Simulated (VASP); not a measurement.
Wanted: the native input for a VASP 6.6.1 run.

* Task: single point
* Functional: PBE
* Potentials or basis: VASP PAW PBE potentials, release 64 (Ni)
* Cutoff: 600 eV
* k mesh: 20 × 20 × 20
* Occupations: fermi-dirac, width 0.0612 eV
* Spin: collinear spin, ferromagnetic start
* Starting moments: [0.8] μB
* Dipole correction: no
* Further INCAR settings: ALGO = Normal; EDIFF = 1e-06; NBANDS = 15

The structure of Ni lies in POSCAR:

```
Ni
1.0
    0.0000000000      1.7411363520      1.7411363520
    1.7411363520      0.0000000000      1.7411363520
    1.7411363520      1.7411363520      0.0000000000
Ni
1
Direct
    0.0000000000      0.0000000000      0.0000000000
```

The input as run:

INCAR

```
SYSTEM = Ni
ALGO = Normal ; EDIFF = 1E-6
ENCUT = 600 ; GGA = PE
GGA_COMPAT = .False. ; ISIF = 2
ISMEAR = -1 ; ISPIN = 2
LASPH = .True. ; LCHARG = .False.
LMAXMIX = 4 ; LORBIT = 11
LREAL = .False. ; LWAVE = .False.
MAGMOM = 0.8 ; NBANDS = 15
NELM = 200 ; PREC = Accurate
SIGMA = 0.0612
```

KPOINTS

```
k-points
0
Gamma
  20 20 20
  0 0 0
```

Potentials or basis: VASP PAW PBE potentials, release 64 (Ni).

Command:

```bash
$ cat potpaw_PBE.64/Ni/POTCAR > POTCAR
$ mpirun -np 1 vasp_std > vasp.out
```

It gave:

```
Pressure                                              : 6.6 GPa
Net moment                                            : 0.62 μB per cell
Site moments                                          : Ni +0.63 μB
Valence electrons inside the program's atomic spheres : Ni 9.37
```

Caveat: the cell stands under pressure.

It took 85 s on 1 thread of Intel Xeon 8481C (shared host), peak memory 0.19 GiB.
